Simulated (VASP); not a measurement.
Wanted: the native input for a VASP 6.6.1 run.

* Task: single point
* Functional: LDA
* Potentials or basis: VASP PAW LDA potentials, release 64 (N)
* Cutoff: 600 eV
* k mesh: 4 × 4 × 6
* Occupations: fermi-dirac, width 0.1 eV
* Spin: no spin polarisation
* Dipole correction: no
* Further INCAR settings: ALGO = Normal; EDIFF = 1e-06; NBANDS = 12

The structure of N lies in POSCAR:

```
N
1.0
    4.4584850000      0.0000000000      0.0000000000
    0.0000000000      4.4584850000      0.0000000000
    0.0000000000      0.0000000000      3.7561090000
N
2
Direct
    0.5000000000      0.5000000000      0.0000000000
    0.0000000000      0.0000000000      0.0000000000
```

These files were run (other wordings do the same):

INCAR

```
PREC     = Accurate       # precision mode
ENCUT    = 600            # plane-wave cutoff, eV
EDIFF    = 1E-6           # SCF threshold, eV
ISMEAR   = -1             # smearing method
SIGMA    = 0.1            # smearing width, eV
LREAL    = False          # projectors in reciprocal space
LASPH    = True           # aspherical terms in the spheres
NELM     = 120            # most SCF steps
ALGO     = Normal         # electronic algorithm
ISIF     = 2              # what is computed and relaxed
LWAVE    = False          # write WAVECAR
LCHARG   = False          # write CHGCAR
NBANDS   = 12             # bands
GGA_COMPAT= False
```

KPOINTS

```
regular mesh
0
Gamma
  4 4 6
```

Potentials or basis: VASP PAW LDA potentials, release 64 (N).

Command:

```bash
$ cat potpaw_LDA.64/N/POTCAR > POTCAR
$ mpirun -np 1 vasp_std > vasp.out
```

It gave:

```
Pressure               : -8.0 GPa
Band gap on the k mesh : zero (bands 5 and 6 overlap by 0.61 eV)
```

Caveat: the stress differs along the axes, from -10 to -4 GPa; the nearest neighbours stand farther apart than a usual bond.

Run time: 12 s on 1 thread of Intel Xeon 8481C, with other jobs on the host, peak memory 0.16 GiB.
